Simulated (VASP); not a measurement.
# MgSI in VASP: notebook, part 2 of 2

VASP 6.6.1. The steps go on from the part before.

### Step 4. Single point, PBE

This run uses another cell than the first one, of 38.90 Å³/atom, 1.094 times its volume.

Input file INCAR:

```
SYSTEM = MgSI
PREC = Accurate
ENCUT = 520
EDIFF = 1E-6
ISMEAR = 0
SIGMA = 0.1
LREAL = .False.
LASPH = .True.
NELM = 100
ALGO = Normal
ISIF = 2
LWAVE = .False.
LCHARG = .True.
GGA = PE
LELF = .True.
LVHAR = .True.
NBANDS = 14
```

Input file KPOINTS:

```
regular mesh
0
Gamma
  14 14 6
  0 0 0
```

Input file POSCAR:

```
MgSI
1.0
    3.4499364936      0.0000000000      0.0000000000
    0.0000000000      3.4499364936      0.0000000000
    0.0000000000      0.0000000000      9.8044919499
Mg S I
1 1 1
Direct
    0.5000000000      0.5000000000      0.0000000000
    0.0000000000      0.0000000000      0.0000000000
    0.0000000000      0.0000000000      0.5000000000
```

Potentials or basis: VASP PAW PBE potentials, release 64 (Mg, S, I).

Run with:

```console
$ cat potpaw_PBE.64/Mg/POTCAR potpaw_PBE.64/S/POTCAR potpaw_PBE.64/I/POTCAR > POTCAR
$ mpirun -np 1 vasp_std > vasp.out
```

OUTCAR:

```text
SYSTEM = MgSI
   PREC = Accurate
   ENCUT = 520
   EDIFF = 1E-6
   ISMEAR = 0
   LREAL = .False.
   LASPH = .True.
   NELM = 100
   ISIF = 2
   GGA = PE

 ion  position               nearest neighbor table
   1  0.500  0.500  0.000-   2 2.44   2 2.44   2 2.44   2 2.44
   2  0.000  0.000  0.000-   1 2.44   1 2.44   1 2.44   1 2.44
   3  0.000  0.000  0.500-

  LATTYP: Found a simple tetragonal cell.
 ALAT       =     3.4499364936
 C/A-ratio  =     2.8419340379

  Lattice vectors:

 A1 = (   3.4499364936,   0.0000000000,   0.0000000000)
 A2 = (   0.0000000000,   3.4499364936,   0.0000000000)
 A3 = (   0.0000000000,   0.0000000000,   9.8044919499)

Analysis of symmetry for initial positions (statically):
=====================================================================
 Subroutine PRICEL returns:
 Original cell was already a primitive cell.

 Routine SETGRP: Setting up the symmetry group for a
 simple tetragonal supercell.

 Subroutine GETGRP returns: Found 16 space group operations
 (whereof 16 operations were pure point group operations)
 out of a pool of 16 trial point group operations.

The static configuration has the point symmetry D_4h.

Analysis of symmetry for dynamics (positions and initial velocities):
=====================================================================
 Subroutine PRICEL returns:
 Original cell was already a primitive cell.

 Routine SETGRP: Setting up the symmetry group for a
 simple tetragonal supercell.

 Subroutine GETGRP returns: Found 16 space group operations
 (whereof 16 operations were pure point group operations)
 out of a pool of 16 trial point group operations.

The dynamic configuration has the point symmetry D_4h.

 Subroutine INISYM returns: Found 16 space group operations
 (whereof 16 operations are pure point group operations),
 and found     1 'primitive' translations

----------------------------------------------------------------------------------------

                                     Primitive cell

  volume of cell :     116.6937
[... 118 lines left out ...]
   AEXX    =    0.0000 exact exchange contribution
   IVDW    =     0    specifies the selected vdW correction
   LEPSILON=     F    determine dielectric tensor
   LRPA    =     F    only Hartree local field effects (RPA)
 non-spin polarized calculation
 Gauss-broadening in eV      SIGMA  =   0.10
  energy-cutoff  :      520.00
  volume of cell :      116.69
 maximum number of plane-waves:      3181
 NGX is ok and might be reduce to    28
   NGX = 13   NGY = 13   NGZ = 37

 number of electron      14.9999999 magnetization

 Free energy of the ion-electron system (eV)
  ---------------------------------------------------
  ext. energy  EPLUGINS =         0.00000000
  ---------------------------------------------------
  free energy    TOTEN  =        -9.08531333 eV

  energy without entropy =       -9.07744607  energy(sigma->0) =       -9.08137970

 E-fermi :   0.2697     XC(G=0):  -6.8268

 val. band max:        0.2676073140   @ k =   0.5000   0.4286   0.1667
 cond. band min:       0.2711868729   @ k =   0.5000   0.5000   0.5000
 fundamental gap:      0.0035795589
 Fermi energy:         0.2697051972

 k-point     1 :       0.0000    0.0000    0.0000
  band No.  band energies     occupation
      1     -12.4612      2.00000
      2     -11.6006      2.00000
      3      -2.1798      2.00000
      4      -1.3701      2.00000
      5      -0.1566      2.00000
      6      -0.1566      2.00000
      7       0.7591      0.00000
      8       0.7591      0.00000
      9       3.3769      0.00000
     10       5.8429      0.00000
     11       6.1811      0.00000
     12       6.7047      0.00000
     13       7.5430      0.00000
     14       7.6980      0.00000
[... 377 lines left out ...]
      1     -11.5196      2.00000
      2     -10.7247      2.00000
      3      -3.1607      2.00000
      4      -2.7033      2.00000
      5      -1.4434      2.00000
      6      -1.0688      2.00000
      7      -0.7392      2.00000
      8      -0.3860      2.00000
      9       5.2143      0.00000
     10       5.4133      0.00000
     11       6.9348      0.00000
     12       7.7194      0.00000
     13       8.1644      0.00000
     14       8.4182      0.00000

 [... further k-points ...]
[... 5 lines left out ...]
  --------------------------------------------------------------------------------------
  -------------------------------------------------------------------------------------
  Total       -0.0643167     -0.0643167      0.0203676      0.0000000      0.0000000      0.0000000
  in kB       -0.8830532     -0.8830532      0.2796424      0.0000000      0.0000000      0.0000000
  external PRESSURE =      -0.4954880 kB  Pullay stress =       0.0000000 kB

 VOLUME and BASIS-vectors are now :
 -----------------------------------------------------------------------------
  energy-cutoff  :      520.00
  volume of cell :      116.69
      direct lattice vectors                 reciprocal lattice vectors
     3.449936494  0.000000000  0.000000000     0.289860408  0.000000000  0.000000000
     0.000000000  3.449936494  0.000000000     0.000000000  0.289860408  0.000000000
     0.000000000  0.000000000  9.804491950     0.000000000  0.000000000  0.101994066

 POSITION                                       TOTAL-FORCE (eV/Angst)
 -----------------------------------------------------------------------------------
      1.72497      1.72497      0.00000         0.000000      0.000000      0.000000
      0.00000      0.00000      0.00000         0.000000      0.000000      0.000000
      0.00000      0.00000      4.90225         0.000000      0.000000      0.000000
 -----------------------------------------------------------------------------------
    total drift:                                0.000000     -0.000000     -0.000000

  FREE ENERGIE OF THE ION-ELECTRON SYSTEM (eV)
  ---------------------------------------------------
  free  energy   TOTEN  =        -9.0853133350 eV

  energy  without entropy=       -9.0774460722  energy(sigma->0) =       -9.08137970
```

OSZICAR:

```text
N       E                     dE             d eps       ncg     rms          rms(c)
DAV:   1     0.640381331568E+02    0.64038E+02   -0.48150E+03  4032   0.773E+02
DAV:   2    -0.337981620637E+01   -0.67418E+02   -0.61179E+02  5678   0.126E+02
DAV:   3    -0.985849203080E+01   -0.64787E+01   -0.64361E+01  5220   0.426E+01
DAV:   4    -0.997814876016E+01   -0.11966E+00   -0.11963E+00  5702   0.703E+00
DAV:   5    -0.997968669267E+01   -0.15379E-02   -0.15379E-02  5386   0.751E-01    0.540E+00
DAV:   6    -0.921291929445E+01    0.76677E+00   -0.10533E+00  5064   0.426E+00    0.406E+00
DAV:   7    -0.908798342172E+01    0.12494E+00   -0.34642E-01  5220   0.279E+00    0.260E+00
DAV:   8    -0.909625235201E+01   -0.82689E-02   -0.45757E-02  5286   0.139E+00    0.980E-01
DAV:   9    -0.908483702701E+01    0.11415E-01   -0.11010E-02  5068   0.564E-01    0.462E-01
DAV:  10    -0.908427888109E+01    0.55815E-03   -0.22455E-03  4932   0.233E-01    0.225E-01
DAV:  11    -0.908515303931E+01   -0.87416E-03   -0.17783E-03  4314   0.208E-01    0.473E-02
DAV:  12    -0.908521823775E+01   -0.65198E-04   -0.31369E-05  5172   0.370E-02    0.350E-02
DAV:  13    -0.908531801768E+01   -0.99780E-04   -0.12192E-04  4206   0.718E-02    0.303E-02
DAV:  14    -0.908531267653E+01    0.53411E-05   -0.57417E-06  4752   0.143E-02    0.769E-03
DAV:  15    -0.908531333497E+01   -0.65843E-06   -0.10527E-06  3890   0.685E-03
   1 F= -.90853133E+01 E0= -.90813797E+01  d E =-.786726E-02
```

Wall time 2.3 min (1 thread of Intel Xeon 6975P-C (Granite Rapids), shared host); peak memory 0.44 GiB.

What came out:

- Free energy: -9.0853 eV
- Pressure: 0.0 GPa

Levels at points of the mesh, in eV from the Fermi level:
| k point | band 3 | band 4 | band 5 | band 6 | band 7 | band 8 | band 9 | band 10 | band 11 | band 12 |
| --- | --- | --- | --- | --- | --- | --- | --- | --- | --- | --- |
| (0.00, 0.00, 0.00) | -2.45 | -1.64 | -0.43 | -0.43 | 0.49 | 0.49 | 3.11 | 5.57 | 5.91 | 6.43 |
| (0.50, 0.00, 0.00) | -4.31 | -3.91 | -1.41 | -0.71 | -0.05 | 1.14 | 3.93 | 6.28 | 6.39 | 6.72 |
| (0.50, 0.50, 0.00) | -3.26 | -3.26 | -3.02 | -3.02 | -0.54 | 0.06 | 2.77 | 4.83 | 6.48 | 6.48 |
| (0.00, 0.00, 0.50) | -2.30 | -1.86 | -0.43 | -0.43 | 0.49 | 0.49 | 3.49 | 5.08 | 5.91 | 6.61 |
| (0.50, 0.00, 0.50) | -4.31 | -3.91 | -1.33 | -0.81 | -0.05 | 1.14 | 4.15 | 5.35 | 6.53 | 7.83 |
| (0.50, 0.50, 0.50) | -3.26 | -3.26 | -3.03 | -3.03 | -0.50 | 0.00 | 2.78 | 4.78 | 6.75 | 6.75 |

Caveat: spin-orbit coupling is left out, which moves the levels of the heavy elements; this functional lacks dispersion, which binds the layers, so the pressure and a relaxed spacing across them are unreliable; an odd number of electrons without spin polarisation forces a metal; a magnetic or distorted state may lie lower.

### Step 5. Relaxation of cell and atoms, PBE

This run uses another cell than the first one, of 38.90 Å³/atom, 1.094 times its volume.

Input file INCAR:

```
PREC = Accurate ; ENCUT = 600
EDIFF = 1E-7 ; ISMEAR = 0
SIGMA = 0.1 ; LREAL = F
LASPH = T ; NELM = 100
ALGO = Normal ; ISIF = 3
LWAVE = F ; LCHARG = F
GGA = PE ; IBRION = 2
NSW = 100 ; EDIFFG = -0.01
```

Input file KPOINTS:

```
regular mesh
0
Gamma
  14 14 6
```

POSCAR is that of step 4.

Run with:

```console
$ cat potpaw_PBE.64/Mg/POTCAR potpaw_PBE.64/S/POTCAR potpaw_PBE.64/I/POTCAR > POTCAR
$ mpirun -np 1 vasp_std > vasp.out
```

Wall time 2.7 min (1 thread of Intel Xeon 6975P-C (Granite Rapids), shared host); peak memory 0.48 GiB.

It converged, with:

```
Free energy                            : -9.0857 eV
Relaxed volume                         : 38.84 Å³/atom
Relaxed cell                           : a = 3.447 Å, b = 3.447 Å, c = 9.809 Å, α = 90.00°, β = 90.00°, γ = 90.00°
Space group after relaxing (to 0.05 Å) : P4/mmm (No. 123)
Energy gained by relaxing              : 0.0 meV/atom
Ionic steps                            : 2
Pressure after relaxing                : 0.0 GPa
```

Final structure:
```xyz
3
Lattice="3.4468 0.0000 0.0000 0.0000 3.4468 0.0000 0.0000 0.0000 9.8088" Properties=species:S:1:pos:R:3 pbc="T T T"
Mg    1.7234    1.7234    0.0000
S     0.0000    0.0000    0.0000
I     0.0000    0.0000    4.9044
```

Levels at points of the mesh, in eV from the Fermi level:
```
           k point  band 3  band 4  band 5  band 6  band 7  band 8  band 9  band 10  band 11
(0.00, 0.00, 0.00)   -2.46   -1.65   -0.43   -0.43    0.49    0.49    3.11     5.58     5.91
(0.50, 0.00, 0.00)   -4.32   -3.93   -1.41   -0.72   -0.04    1.14    3.93     6.29     6.38
(0.50, 0.50, 0.00)   -3.27   -3.27   -3.04   -3.04   -0.54    0.06    2.78     4.82     6.48
(0.00, 0.00, 0.50)   -2.31   -1.86   -0.42   -0.42    0.49    0.49    3.50     5.08     5.91
(0.50, 0.00, 0.50)   -4.32   -3.93   -1.34   -0.82   -0.04    1.14    4.15     5.34     6.54
(0.50, 0.50, 0.50)   -3.27   -3.27   -3.04   -3.04   -0.50    0.00    2.79     4.77     6.75
```

Caveat: spin-orbit coupling is left out, which moves the levels of the heavy elements; this functional lacks dispersion, which binds the layers, so the pressure and a relaxed spacing across them are unreliable; an odd number of electrons without spin polarisation forces a metal; a magnetic or distorted state may lie lower.

### Step 6. Overview

```tsv
task	cell	k mesh	cutoff (eV)	gap on the mesh (eV)	pressure (GPa)	relaxed volume (Å³/atom)
relaxation of cell and atoms	relaxed from a = 3.462, b = 3.462, c = 8.897 Å, 3 atoms	14 × 14 × 6	600	none	0.0	38.81
single point	a = 3.462, b = 3.462, c = 8.897 Å, angles 90.0, 90.0, 89.7°, 3 atoms	6 × 6 × 2	520	none	-0.1	-
single point	a = 3.450, b = 3.450, c = 9.804 Å, 3 atoms	14 × 14 × 6	520	none	0.0	-
relaxation of cell and atoms	relaxed from a = 3.450, b = 3.450, c = 9.804 Å, 3 atoms	14 × 14 × 6	600	none	0.0	38.84
```

Alike in all rows: level PBE; potentials or basis VASP PAW PBE potentials, release 64 (Mg, S, I); no spin polarisation; smearing gaussian 0.1 eV.

Caveats: spin-orbit coupling is left out, which moves the levels of the heavy elements; this functional lacks dispersion, which binds the layers, so the pressure and a relaxed spacing across them are unreliable; an odd number of electrons without spin polarisation forces a metal; a magnetic or distorted state may lie lower.

Total energies depend on the potentials used, so only differences within one code and one set of settings carry meaning.
